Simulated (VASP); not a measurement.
# Pd (Fm-3m) in VASP: a series of runs

Runs on Pd. Level: RPBE. Tasks: single point, relaxation of cell and atoms.

Everything below comes from runs of VASP 6.6.1. Logs are shortened: lines on timing, memory, paths and dates and some standing lists are left out, and cuts for length are marked.

### Step 1. The cell of the first run

It takes space group Fm-3m (No. 225, cubic). The conventional cell has a = 3.986 Å, b = 3.986 Å, c = 3.986 Å, α = 90.00°, β = 90.00°, γ = 90.00°. Within 3.7 Å of Pd (site symmetry m-3m) lie 12 Pd at 2.82 Å.

### Step 2. Single point, RPBE

Contents of INCAR:

```
ALGO = Normal
EDIFF = 1E-6
ENCUT = 500
GGA = RP
GGA_COMPAT = F
ISIF = 2
ISMEAR = 0
LASPH = T
LCHARG = F
LREAL = F
LWAVE = F
NBANDS = 11
NELM = 120
PREC = Accurate
SIGMA = 0.1
```

Contents of KPOINTS:

```
k-points
0
Gamma
  8 8 8
```

Contents of POSCAR:

```
Pd
1.0
    0.0000000000      1.9928346084      1.9928346084
    1.9928346084      0.0000000000      1.9928346084
    1.9928346084      1.9928346084      0.0000000000
Pd
1
Direct
    0.0000000000      0.0000000000      0.0000000000
```

Potentials or basis: VASP PAW PBE potentials, release 64 (Pd).

The run is started by

```sh
$ cat potpaw_PBE.64/Pd/POTCAR > POTCAR
$ mpirun -np 1 vasp_std > vasp.out
```

OUTCAR:

```text
EDIFF = 1E-6
   ENCUT = 500
   GGA = RP
   ISIF = 2
   ISMEAR = 0
   LASPH = T
   LREAL = F
   NELM = 120
   PREC = Accurate

 ion  position               nearest neighbor table
   1  0.000  0.000  0.000-

  LATTYP: Found a face centered cubic cell.
 ALAT       =     3.9856692168

  Lattice vectors:

 A1 = (   0.0000000000,   1.9928346084,   1.9928346084)
 A2 = (   1.9928346084,   0.0000000000,   1.9928346084)
 A3 = (   1.9928346084,   1.9928346084,   0.0000000000)

Analysis of symmetry for initial positions (statically):
=====================================================================
 Subroutine PRICEL returns:
 Original cell was already a primitive cell.

 Routine SETGRP: Setting up the symmetry group for a
 face centered cubic supercell.

 Subroutine GETGRP returns: Found 48 space group operations
 (whereof 48 operations were pure point group operations)
 out of a pool of 48 trial point group operations.

The static configuration has the point symmetry O_h .

Analysis of symmetry for dynamics (positions and initial velocities):
=====================================================================
 Subroutine PRICEL returns:
 Original cell was already a primitive cell.

 Routine SETGRP: Setting up the symmetry group for a
 face centered cubic supercell.

 Subroutine GETGRP returns: Found 48 space group operations
 (whereof 48 operations were pure point group operations)
 out of a pool of 48 trial point group operations.

The dynamic configuration has the point symmetry O_h .

 Subroutine INISYM returns: Found 48 space group operations
 (whereof 48 operations are pure point group operations),
 and found     1 'primitive' translations

----------------------------------------------------------------------------------------

                                     Primitive cell

  volume of cell :      15.8286

  direct lattice vectors                    reciprocal lattice vectors
     0.000000000  1.992834608  1.992834608    -0.250898894  0.250898894  0.250898894
     1.992834608  0.000000000  1.992834608     0.250898894 -0.250898894  0.250898894
     1.992834608  1.992834608  0.000000000     0.250898894  0.250898894 -0.250898894

  length of vectors
     2.818293731  2.818293731  2.818293731     0.434569633  0.434569633  0.434569633

  position of ions in fractional coordinates (direct lattice)
     0.000000000  0.000000000  0.000000000

  ion indices of the primitive-cell ions
   primitive index   ion index
                 1           1

----------------------------------------------------------------------------------------

 KPOINTS: k-points

Automatic generation of k-mesh.
 Grid dimensions read from file:
 generate k-points for:    8    8    8

 Generating k-lattice:

  Cartesian coordinates                     Fractional coordinates (reciprocal lattice)
    -0.031362362  0.031362362  0.031362362     0.125000000  0.000000000  0.000000000
     0.031362362 -0.031362362  0.031362362     0.000000000  0.125000000  0.000000000
     0.031362362  0.031362362 -0.031362362     0.000000000  0.000000000  0.125000000

  Length of vectors
     0.054321204  0.054321204  0.054321204

  Shift w.r.t. Gamma in fractional coordinates (k-lattice)
     0.000000000  0.000000000  0.000000000

 Subroutine IBZKPT returns following result:
 ===========================================

 Found     29 irreducible k-points:

 Following reciprocal coordinates:
            Coordinates               Weight
  0.000000  0.000000  0.000000      1.000000
  0.125000  0.000000  0.000000      8.000000
  0.250000  0.000000  0.000000      8.000000
  0.375000  0.000000  0.000000      8.000000
  0.500000  0.000000  0.000000      4.000000
  0.125000  0.125000  0.000000      6.000000
[... 16 lines left out ...]
  0.500000  0.250000  0.125000     48.000000
 -0.375000  0.250000  0.125000     24.000000
 [... further k-points ...]
   k-points           NKPTS =     29   k-points in BZ     NKDIM =     29   number of bands    NBANDS=     11
   number of dos      NEDOS =    301   number of ions     NIONS =      1
   total plane-waves  NPLWV =  13824
   dimension x,y,z NGX =    24 NGY =   24 NGZ =   24
   dimension x,y,z NGXF=    48 NGYF=   48 NGZF=   48
   ions per type =               1
   NGX,Y,Z   is equivalent  to a cutoff of  14.16, 14.16, 14.16 a.u.
   NGXF,Y,Z  is equivalent  to a cutoff of  28.31, 28.31, 28.31 a.u.
 SYSTEM =  unknown system
   PREC   = accura    normal or accurate (medium, high low for compatibility)
   ISTART =      0    job   : 0-new  1-cont  2-samecut
   ICHARG =      2    charge: 1-file 2-atom 10-const
   ISPIN  =      1    spin polarized calculation?
   LNONCOLLINEAR =      F non collinear calculations
   LSORBIT =      F    spin-orbit coupling
   LASPH  =      T    aspherical Exc in radial PAW
   ENCUT  =  500.0 eV  36.75 Ry    6.06 a.u.   5.14  5.14  5.14*2*pi/ulx,y,z
   NELM   =    120;   NELMIN=  2; NELMDL= -5     # of ELM steps
   EDIFF  = 0.1E-05   stopping-criterion for ELM
   LREAL  =      F    real-space projection
   EDIFFG = 0.1E-04   stopping-criterion for IOM
   NSW    =      0    number of steps for IOM
   IBRION =     -1    ionic relax: 0-MD 1-quasi-New 2-CG
   NFREE  =      0    steps in history (QN), initial steepest desc. (CG)
   ISIF   =      2    stress and relaxation
   ISYM   =      2    0-nonsym 1-usesym 2-fastsym
   POTIM  = 0.5000    time-step for ionic-motion
   TEBEG  =    0.0;   TEEND  =   0.0 temperature during run
   PSTRESS=    0.0 pullay stress
   NELECT =      10.0000    total number of electrons
   NUPDOWN=      -1.0000    fix difference up-down
   EMIN   =  10.00;   EMAX   =-10.00  energy-range for DOS
   EFERMI =   0.00;   METHOD = LEGACY
   ISMEAR =     0;   SIGMA  =   0.10  broadening in eV -4-tet -1-fermi 0-gaus
   EFERMI_NEDOS =   21; number of points for ismear=-14 and -15
   IALGO  =     38    algorithm
   IMIX   =      4    mixing-type and parameters
     AMIX     =   0.40;   BMIX     =  1.00
     AMIX_MAG =   1.60;   BMIX_MAG =  1.00
  volume/ion in A,a.u.               =      15.83       106.82
  Fermi-wavevector in a.u.,A,eV,Ry     =   1.404732  2.654559 26.848008  1.973273
  Thomas-Fermi vector in A             =   2.527264
   LORBIT       =      0    0 simple, 1 ext, 2 COOP (PROOUT), +10 PAW based schemes
   GGA     = RP    functional components
   LHFCALC =     F    Hartree Fock is set to
   AEXX    =    0.0000 exact exchange contribution
   IVDW    =     0    specifies the selected vdW correction
   LEPSILON=     F    determine dielectric tensor
   LRPA    =     F    only Hartree local field effects (RPA)
 non-spin polarized calculation
 Gauss-broadening in eV      SIGMA  =   0.10
  energy-cutoff  :      500.00
  volume of cell :       15.83
 maximum number of plane-waves:       415
 NGX is ok and might be reduce to    24

 number of electron      10.0000001 magnetization

 Free energy of the ion-electron system (eV)
  ---------------------------------------------------
  ext. energy  EPLUGINS =         0.00000000
  ---------------------------------------------------
  free energy    TOTEN  =        -4.61708219 eV

  energy without entropy =       -4.60571588  energy(sigma->0) =       -4.61139903

 E-fermi :   8.8371     XC(G=0): -12.6294

 val. band max:        8.8295847897   @ k =   0.5000   0.2500   0.0000
 cond. band min:       8.9116352880   @ k =   0.5000   0.3750   0.0000
 fundamental gap:      0.0820504984
 Fermi energy:         8.8371235195

 k-point     1 :       0.0000    0.0000    0.0000
  band No.  band energies     occupation
      1       2.1875      2.00000
      2       6.2540      2.00000
      3       6.2540      2.00000
      4       6.2540      2.00000
      5       7.6774      2.00000
      6       7.6774      2.00000
      7      25.8820      0.00000
      8      30.2849      0.00000
      9      30.2849      0.00000
     10      30.2849      0.00000
     11      35.0770      0.00000

 k-point     2 :       0.1250    0.0000    0.0000
  band No.  band energies     occupation
      1       2.7037      2.00000
      2       6.1061      2.00000
      3       6.4085      2.00000
      4       6.4085      2.00000
      5       7.6209      2.00000
      6       7.6209      2.00000
      7      26.1424      0.00000
      8      27.6480      0.00000
      9      30.7899      0.00000
     10      30.7899      0.00000
     11      34.9705      0.00000

 k-point     3 :       0.2500    0.0000    0.0000
  band No.  band energies     occupation
      1       3.8048      2.00000
      2       6.2335      2.00000
      3       6.5149      2.00000
      4       6.5149      2.00000
      5       7.8193      2.00000
      6       7.8193      2.00000
      7      22.7215      0.00000
      8      26.7779      0.00000
      9      31.5011      0.00000
     10      31.5011      0.00000
     11      33.8993      0.00000

 k-point     4 :       0.3750    0.0000    0.0000
  band No.  band energies     occupation
      1       4.0901      2.00000
      2       6.3207      2.00000
      3       6.3207      2.00000
      4       8.1023      2.00000
      5       8.4290      2.00000
      6       8.4290      2.00000
      7      18.2318      0.00000
      8      25.7232      0.00000
      9      30.1242      0.00000
     10      30.1242      0.00000
     11      34.5425      0.00000
[... 239 lines left out ...]
 k-point    22 :       0.3750    0.2500    0.1250
  band No.  band energies     occupation
      1       4.7465      2.00000
      2       5.3499      2.00000
      3       6.2976      2.00000
      4       7.4015      2.00000
      5       7.5700      2.00000
      6       9.0499      0.00262
      7      23.2965      0.00000
      8      23.9606      0.00000
      9      27.5093      0.00000
     10      30.2329      0.00000
     11      33.4344      0.00000

 k-point    23 :       0.5000    0.2500    0.1250
  band No.  band energies     occupation
      1       4.9300      2.00000
      2       5.7299      2.00000
      3       6.0919      2.00000
      4       7.2378      2.00000
      5       8.3150      2.00000
      6      11.1212      0.00000
      7      18.9720      0.00000
      8      23.3188      0.00000
      9      25.5100      0.00000
     10      30.2261      0.00000
     11      33.8129      0.00000

 k-point    24 :      -0.3750    0.2500    0.1250
  band No.  band energies     occupation
      1       4.8767      2.00000
      2       5.5551      2.00000
      3       6.6223      2.00000
      4       7.0288      2.00000
      5       8.6349      1.99577
      6      13.4487      0.00000
      7      15.7094      0.00000
      8      23.9120      0.00000
      9      24.0811      0.00000
     10      29.4062      0.00000
     11      34.7405      0.00000

 [... further k-points ...]

------------------------ aborting loop because EDIFF is reached ----------------------------------------

  FORCE on cell =-STRESS in cart. coord.  units (eV):
  Direction    XX          YY          ZZ          XY          YZ          ZX
  --------------------------------------------------------------------------------------
  -------------------------------------------------------------------------------------
  Total       -0.0123213     -0.0123213     -0.0123213      0.0000000      0.0000000      0.0000000
  in kB       -1.2471674     -1.2471674     -1.2471674      0.0000000      0.0000000      0.0000000
  external PRESSURE =      -1.2471674 kB  Pullay stress =       0.0000000 kB

 VOLUME and BASIS-vectors are now :
 -----------------------------------------------------------------------------
  energy-cutoff  :      500.00
  volume of cell :       15.83
      direct lattice vectors                 reciprocal lattice vectors
     0.000000000  1.992834608  1.992834608    -0.250898894  0.250898894  0.250898894
     1.992834608  0.000000000  1.992834608     0.250898894 -0.250898894  0.250898894
     1.992834608  1.992834608  0.000000000     0.250898894  0.250898894 -0.250898894

 POSITION                                       TOTAL-FORCE (eV/Angst)
 -----------------------------------------------------------------------------------
      0.00000      0.00000      0.00000        -0.000000      0.000000     -0.000000
 -----------------------------------------------------------------------------------
    total drift:                                0.000000      0.000000      0.000000

  FREE ENERGIE OF THE ION-ELECTRON SYSTEM (eV)
  ---------------------------------------------------
  free  energy   TOTEN  =        -4.6170821916 eV

  energy  without entropy=       -4.6057158770  energy(sigma->0) =       -4.61139903
```

Run time: 5.6 s. Hardware: 1 thread of Intel Xeon 8481C, shared host; peak memory 0.14 GiB.

Results:

| Item | Value |
| --- | --- |
| Free energy | -4.6171 eV |
| Pressure | -0.1 GPa |
| Band gap on the k mesh | zero (bands 5 and 6 overlap by 1.41 eV) |

Caveat: the PAW data sets were made with another functional, which shifts forces and pressure a little.

(Part 1 of 2 ends here.)

The gap in the log of VASP goes by the Fermi energy; the results here count the filled bands.